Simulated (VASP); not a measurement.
A run of VASP 6.6.1 is set up as follows.

The input INCAR:

```
PREC = Accurate ; ENCUT = 400
EDIFF = 1E-6 ; ISMEAR = 0
SIGMA = 0.05 ; LREAL = False
LASPH = True ; NELM = 120
ALGO = Normal ; ISIF = 2
LWAVE = False ; LCHARG = False
LDIPOL = True ; IDIPOL = 3
DIPOL = 0.5 0.5 0.230 ; GGA = PE
IVDW = 12 ; NBANDS = 11
GGA_COMPAT = False ; NELMDL = -8
```

The input KPOINTS:

```
regular mesh
0
Gamma
  9 9 1
```

Contents of POSCAR:

```
AlP
1.0
    3.9263056458      0.0000000000      0.0000000000
   -1.9631528229      3.4002804323      0.0000000000
    0.0000000000      0.0000000000     17.4087508995
Al P
1 1
Direct
    0.3333333333      0.6666666667      0.2302721730
    0.6666666667      0.3333333333      0.2297695006
```

Potentials or basis: VASP PAW PBE potentials, release 64 (Al, P).

The run is started by

```console
$ cat potpaw_PBE.64/Al/POTCAR potpaw_PBE.64/P/POTCAR > POTCAR
$ mpirun -np 1 vasp_std > vasp.out
```

Problem. Predict the band gap on the k mesh.

Solution. 2.39 eV, indirect (least direct gap 2.67 eV).

Problem. Predict the dispersion energy per atom.

Solution. -0.126 eV.

Run time: the PBE+D3(BJ) single point behind this (2 atoms in its input) took 57 s of wall time on one MPI rank of Intel Xeon 6975P-C. The host was shared, so the time is rough.
